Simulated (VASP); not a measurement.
A run of VASP 6.6.1 is set up as follows.

INCAR

```
PREC     = Accurate       # precision mode
ENCUT    = 500            # plane-wave cutoff, eV
EDIFF    = 1E-6           # SCF threshold, eV
ISMEAR   = 0              # smearing method
SIGMA    = 0.2            # smearing width, eV
LREAL    = F              # projectors in reciprocal space
LASPH    = T              # aspherical terms in the spheres
NELM     = 300            # most SCF steps
ALGO     = All            # electronic algorithm
ISIF     = 2              # what is computed and relaxed
LWAVE    = F              # write WAVECAR
LCHARG   = T              # write CHGCAR
GGA      = PE             # functional
LVHAR    = T            
NBANDS   = 66             # bands
GGA_COMPAT= F            
ISEARCH  = 1            
KPAR     = 4
```

Contents of KPOINTS:

```
Automatic mesh
0
Gamma
  12 12 1
```

Contents of POSCAR:

```
Ir3Ru2
1.0
    2.7398362773      0.0000000000      0.0000000000
   -1.3699181386      2.3727678183      0.0000000000
    0.0000000000      0.0000000000     21.8756200206
Ru Ir
4 6
Direct
    0.6666666667      0.3333333333      0.0997925489
    0.6666666667      0.3333333333      0.2986785103
    0.6666666667      0.3333333333      0.7013214897
    0.6666666667      0.3333333333      0.9002074511
    0.3333333333      0.6666666667      1.0000000000
    0.3333333333      0.6666666667      0.1991902396
    0.3333333333      0.6666666667      0.3971625349
    0.3333333333      0.6666666667      0.6028374651
    0.3333333333      0.6666666667      0.8008097604
    0.6666666667      0.3333333333      0.5000000000
```

Potentials or basis: VASP PAW PBE potentials, release 64 (Ru_pv, Ir).

Command:

```bash
$ cat potpaw_PBE.64/Ru_pv/POTCAR potpaw_PBE.64/Ir/POTCAR > POTCAR
$ mpirun -np 4 vasp_std > vasp.out
```

**Question.** Estimate the band gap on the k mesh.

**Answer.** Zero (bands 55 and 56 overlap by 2.43 eV).

**Question.** Estimate the pressure.

**Answer.** 0.6 GPa.

**Question.** Predict the largest force.

**Answer.** 0.058 eV/Å.

Stress tensor (GPa, compression positive):
```
0.44 0.00 0.00
0.00 0.44 0.00
0.00 0.00 0.79
```

Caveat: spin-orbit coupling is left out, which moves the levels of the heavy elements.

Timing: the PBE single point behind this (10 atoms in its input) took 4.8 min of wall time on 4 MPI ranks of Intel Xeon 6975P-C (Granite Rapids). The host was shared, so the time is rough.
